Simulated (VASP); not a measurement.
# Pb (Fd-3m) in VASP: relaxation of cell and atoms with PBE

Aim: the relaxation of cell and atoms of Pb with PBE.

All numbers are computed with VASP 6.6.1; they aren't measurements. Logs are shortened: lines on timing, memory, paths and dates and some standing lists are left out, and cuts for length are marked.

### 1 The cell of the first run

The structure is cubic, space group Fd-3m (No. 227). The conventional cell has a = 6.885 Å, b = 6.885 Å, c = 6.885 Å, α = 90.00°, β = 90.00°, γ = 90.00°. Pb (site symmetry -43m) has 4 Pb at 2.98 Å within 3.9 Å.

This isn't the form of Pb at room conditions, which is fcc.

### 2 Relaxation of cell and atoms, PBE

The input, INCAR:

```
  PREC = Accurate
  ENCUT = 600
  EDIFF = 1E-6
  ISMEAR = 0
  SIGMA = 0.1
  LREAL = False
  LASPH = True
  NELM = 100
  ALGO = Normal
  ISIF = 3
  LWAVE = False
  LCHARG = False
  GGA = PE
  IBRION = 2
  NSW = 80
  EDIFFG = -0.01
```

The input, KPOINTS:

```
Automatic mesh
0
Gamma
  10 10 10
```

The input, POSCAR:

```
Pb
1.0
    0.0000000000      3.4423055673      3.4423055673
    3.4423055673      0.0000000000      3.4423055673
    3.4423055673      3.4423055673      0.0000000000
Pb
2
Direct
    0.0000000000      0.0000000000      0.0000000000
    0.2500000000      0.2500000000      0.2500000000
```

Potentials or basis: VASP PAW PBE potentials, release 64 (Pb_d).

Run with:

```bash
$ cat potpaw_PBE.64/Pb_d/POTCAR > POTCAR
$ mpirun -np 1 vasp_std > vasp.out
```

OUTCAR:

```text
PREC = Accurate
   ENCUT = 600
   EDIFF = 1E-6
   ISMEAR = 0
   LREAL = False
   LASPH = True
   NELM = 100
   ISIF = 3
   GGA = PE
   IBRION = 2
   NSW = 80
   EDIFFG = -0.01

 ion  position               nearest neighbor table
   1  0.000  0.000  0.000-   2 2.98   2 2.98   2 2.98   2 2.98
   2  0.250  0.250  0.250-   1 2.98   1 2.98   1 2.98   1 2.98

  LATTYP: Found a face centered cubic cell.
 ALAT       =     6.8846111346

  Lattice vectors:

 A1 = (   0.0000000000,   3.4423055673,   3.4423055673)
 A2 = (   3.4423055673,   0.0000000000,   3.4423055673)
 A3 = (   3.4423055673,   3.4423055673,   0.0000000000)

Analysis of symmetry for initial positions (statically):
=====================================================================
 Subroutine PRICEL returns:
 Original cell was already a primitive cell.

 Routine SETGRP: Setting up the symmetry group for a
 face centered cubic supercell.

 Subroutine GETGRP returns: Found 48 space group operations
 (whereof 24 operations were pure point group operations)
 out of a pool of 48 trial point group operations.

The static configuration has the point symmetry T_d .
 The point group associated with its full space group is O_h .

Analysis of symmetry for dynamics (positions and initial velocities):
=====================================================================
 Subroutine PRICEL returns:
 Original cell was already a primitive cell.

 Routine SETGRP: Setting up the symmetry group for a
 face centered cubic supercell.

 Subroutine GETGRP returns: Found 48 space group operations
 (whereof 24 operations were pure point group operations)
 out of a pool of 48 trial point group operations.

The dynamic configuration has the point symmetry T_d .
 The point group associated with its full space group is O_h .

 Subroutine INISYM returns: Found 48 space group operations
 (whereof 24 operations are pure point group operations),
 and found     1 'primitive' translations

----------------------------------------------------------------------------------------

                                     Primitive cell

  volume of cell :      81.5790

  direct lattice vectors                    reciprocal lattice vectors
     0.000000000  3.442305567  3.442305567    -0.145251486  0.145251486  0.145251486
     3.442305567  0.000000000  3.442305567     0.145251486 -0.145251486  0.145251486
     3.442305567  3.442305567  0.000000000     0.145251486  0.145251486 -0.145251486

  length of vectors
     4.868155219  4.868155219  4.868155219     0.251582954  0.251582954  0.251582954

  position of ions in fractional coordinates (direct lattice)
     0.000000000  0.000000000  0.000000000
     0.250000000  0.250000000  0.250000000

  ion indices of the primitive-cell ions
   primitive index   ion index
                 1           1
                 2           2

----------------------------------------------------------------------------------------

 KPOINTS: Automatic mesh

Automatic generation of k-mesh.
 Grid dimensions read from file:
 generate k-points for:   10   10   10

 Generating k-lattice:

  Cartesian coordinates                     Fractional coordinates (reciprocal lattice)
    -0.014525149  0.014525149  0.014525149     0.100000000  0.000000000  0.000000000
     0.014525149 -0.014525149  0.014525149     0.000000000  0.100000000  0.000000000
     0.014525149  0.014525149 -0.014525149     0.000000000  0.000000000  0.100000000

  Length of vectors
     0.025158295  0.025158295  0.025158295

  Shift w.r.t. Gamma in fractional coordinates (k-lattice)
     0.000000000  0.000000000  0.000000000

 Subroutine IBZKPT returns following result:
 ===========================================

 Found     47 irreducible k-points:

 Following reciprocal coordinates:
            Coordinates               Weight
  0.000000  0.000000  0.000000      1.000000
  0.100000  0.000000  0.000000      8.000000
  0.200000  0.000000  0.000000      8.000000
  0.300000  0.000000  0.000000      8.000000
  0.400000  0.000000  0.000000      8.000000
  0.500000  0.000000  0.000000      4.000000
[... 16 lines left out ...]
  0.300000  0.300000  0.000000      6.000000
  0.400000  0.300000  0.000000     24.000000
 [... further k-points ...]
   k-points           NKPTS =     47   k-points in BZ     NKDIM =     47   number of bands    NBANDS=     18
   number of dos      NEDOS =    301   number of ions     NIONS =      2
   total plane-waves  NPLWV =  64000
   dimension x,y,z NGX =    40 NGY =   40 NGZ =   40
   dimension x,y,z NGXF=    80 NGYF=   80 NGZF=   80
   ions per type =               2
   NGX,Y,Z   is equivalent  to a cutoff of  13.66, 13.66, 13.66 a.u.
   NGXF,Y,Z  is equivalent  to a cutoff of  27.32, 27.32, 27.32 a.u.
 SYSTEM =  unknown system
   PREC   = accura    normal or accurate (medium, high low for compatibility)
   ISTART =      0    job   : 0-new  1-cont  2-samecut
   ICHARG =      2    charge: 1-file 2-atom 10-const
   ISPIN  =      1    spin polarized calculation?
   LNONCOLLINEAR =      F non collinear calculations
   LSORBIT =      F    spin-orbit coupling
   LASPH  =      T    aspherical Exc in radial PAW
   ENCUT  =  600.0 eV  44.10 Ry    6.64 a.u.   9.72  9.72  9.72*2*pi/ulx,y,z
   NELM   =    100;   NELMIN=  2; NELMDL= -5     # of ELM steps
   EDIFF  = 0.1E-05   stopping-criterion for ELM
   LREAL  =      F    real-space projection
   EDIFFG = -.1E-01   stopping-criterion for IOM
   NSW    =     80    number of steps for IOM
   IBRION =      2    ionic relax: 0-MD 1-quasi-New 2-CG
   NFREE  =      1    steps in history (QN), initial steepest desc. (CG)
   ISIF   =      3    stress and relaxation
   ISYM   =      2    0-nonsym 1-usesym 2-fastsym
   POTIM  = 0.5000    time-step for ionic-motion
   TEBEG  =    0.0;   TEEND  =   0.0 temperature during run
   PSTRESS=    0.0 pullay stress
   NELECT =      28.0000    total number of electrons
   NUPDOWN=      -1.0000    fix difference up-down
   EMIN   =  10.00;   EMAX   =-10.00  energy-range for DOS
   EFERMI =   0.00;   METHOD = LEGACY
   ISMEAR =     0;   SIGMA  =   0.10  broadening in eV -4-tet -1-fermi 0-gaus
   EFERMI_NEDOS =   21; number of points for ismear=-14 and -15
   IALGO  =     38    algorithm
   IMIX   =      4    mixing-type and parameters
     AMIX     =   0.40;   BMIX     =  1.00
     AMIX_MAG =   1.60;   BMIX_MAG =  1.00
  volume/ion in A,a.u.               =      40.79       275.26
  Fermi-wavevector in a.u.,A,eV,Ry     =   1.146220  2.166042 17.875619  1.313821
  Thomas-Fermi vector in A             =   2.282906
   LORBIT       =      0    0 simple, 1 ext, 2 COOP (PROOUT), +10 PAW based schemes
   GGA     = PE    functional components
   LHFCALC =     F    Hartree Fock is set to
   AEXX    =    0.0000 exact exchange contribution
   IVDW    =     0    specifies the selected vdW correction
   LEPSILON=     F    determine dielectric tensor
   LRPA    =     F    only Hartree local field effects (RPA)
 conjugate gradient relaxation of ions
 non-spin polarized calculation
 Gauss-broadening in eV      SIGMA  =   0.10
  energy-cutoff  :      600.00
  volume of cell :       81.58
 maximum number of plane-waves:      2764
   NGX = 19   NGY = 19   NGZ = 19

--------------------------------------- Ionic step        1  -------------------------------------------

 number of electron      28.0000004 magnetization

 Free energy of the ion-electron system (eV)
  ---------------------------------------------------
  ext. energy  EPLUGINS =         0.00000000
  ---------------------------------------------------
  free energy    TOTEN  =        -6.56588721 eV

  energy without entropy =       -6.56456422  energy(sigma->0) =       -6.56522572

------------------------ aborting loop because EDIFF is reached ----------------------------------------

  FORCE on cell =-STRESS in cart. coord.  units (eV):
  Direction    XX          YY          ZZ          XY          YZ          ZX
  --------------------------------------------------------------------------------------
  -------------------------------------------------------------------------------------
  Total        1.1353042      1.1353042      1.1353042      0.0000000     -0.0000000      0.0000000
  in kB       22.2969048     22.2969048     22.2969048      0.0000000     -0.0000000      0.0000000
  external PRESSURE =      22.2969048 kB  Pullay stress =       0.0000000 kB
[... 57 lines left out ...]
  energy  without entropy=       -6.6027970406  energy(sigma->0) =       -6.60414731

--------------------------------------- Ionic step        3  -------------------------------------------

 number of electron      27.9999998 magnetization

 Free energy of the ion-electron system (eV)
  ---------------------------------------------------
  ext. energy  EPLUGINS =         0.00000000
  ---------------------------------------------------
  free energy    TOTEN  =        -6.60594729 eV

  energy without entropy =       -6.60340626  energy(sigma->0) =       -6.60467677

 E-fermi :   3.7008     XC(G=0):  -8.1040

 val. band max:        3.6427441979   @ k =   0.1000   0.1000   0.0000
 cond. band min:       3.7698477337   @ k =  -0.4000   0.1000   0.0000
 fundamental gap:      0.1271035358
 Fermi energy:         3.7007726596

 k-point     1 :       0.0000    0.0000    0.0000
  band No.  band energies     occupation
      1     -13.3791      2.00000
      2     -13.3791      2.00000
      3     -13.3791      2.00000
      4     -13.3146      2.00000
      5     -13.3146      2.00000
      6     -12.9603      2.00000
[... 10 lines left out ...]
     17       6.0350      0.00000
     18       6.0350      0.00000
[... 466 lines left out ...]
      2     -13.4260      2.00000
      3     -13.3527      2.00000
      4     -13.2135      2.00000
      5     -13.1811      2.00000
      6     -13.1456      2.00000
[... 10 lines left out ...]
     17       8.6545      0.00000
     18       9.1453      0.00000

 [... further k-points ...]

------------------------ aborting loop because EDIFF is reached ----------------------------------------

  FORCE on cell =-STRESS in cart. coord.  units (eV):
  Direction    XX          YY          ZZ          XY          YZ          ZX
  --------------------------------------------------------------------------------------
  -------------------------------------------------------------------------------------
  Total        0.0083082      0.0083082      0.0083082      0.0000000      0.0000000      0.0000000
  in kB        0.1517021      0.1517021      0.1517021      0.0000000      0.0000000      0.0000000
  external PRESSURE =       0.1517021 kB  Pullay stress =       0.0000000 kB
[... 17 lines left out ...]
  FREE ENERGIE OF THE ION-ELECTRON SYSTEM (eV)
  ---------------------------------------------------
  free  energy   TOTEN  =        -6.6059472904 eV

  energy  without entropy=       -6.6034062582  energy(sigma->0) =       -6.60467677

 reached required accuracy - stopping structural energy minimisation
```

It took 2.5 min on 1 thread of Oxide Virtual Turin-like, shared host; peak memory 0.25 GiB.

What came out:

* Free energy: -6.6059 eV
* Relaxed volume: 43.87 Å³/atom
* Relaxed cell: a = 4.988 Å, b = 4.988 Å, c = 4.988 Å, α = 60.00°, β = 60.00°, γ = 60.00°
* Space group after relaxing (to 0.1 Å): Fd-3m (No. 227)
* Energy gained by relaxing: 20.0 meV/atom
* Ionic steps: 3
* Pressure after relaxing: 0.0 GPa
* Band gap on the k mesh: zero (bands 14 and 15 overlap by 1.03 eV)

Step by step:
| step | energy change (eV) | largest force (eV/Å) | pressure (GPa) | volume (Å³) |
| --- | --- | --- | --- | --- |
| 1 | 0.0000 | 0.0000 | 2.23 | 81.58 |
| 2 | -0.0396 | 0.0000 | -0.20 | 88.47 |
| 3 | -0.0401 | 0.0000 | 0.02 | 87.75 |

Final structure:
```xyz
2
Lattice="0.0000 3.5269 3.5269 3.5269 0.0000 3.5269 3.5269 3.5269 0.0000" Properties=species:S:1:pos:R:3 pbc="T T T"
Pb    0.0000    0.0000    0.0000
Pb    1.7635    1.7635    1.7635
```

Levels at points of the mesh, in eV from the Fermi level:
```
           k point  band 10  band 11  band 12  band 13  band 14  band 15  band 16  band 17  band 18
(0.00, 0.00, 0.00)   -16.65   -10.73    -4.34     0.35     0.35     0.35     2.33     2.33     2.33
(0.50, 0.00, 0.00)   -16.59    -9.53    -7.03    -0.98    -0.68    -0.68     3.41     3.41     5.46
(0.50, 0.50, 0.00)   -16.57    -8.33    -8.33    -1.79    -1.79     0.87     0.87     6.69     6.69
```

Caveat: spin-orbit coupling is left out, which moves the levels of the heavy elements.

The gap in the log of VASP goes by the Fermi energy; the results here count the filled bands.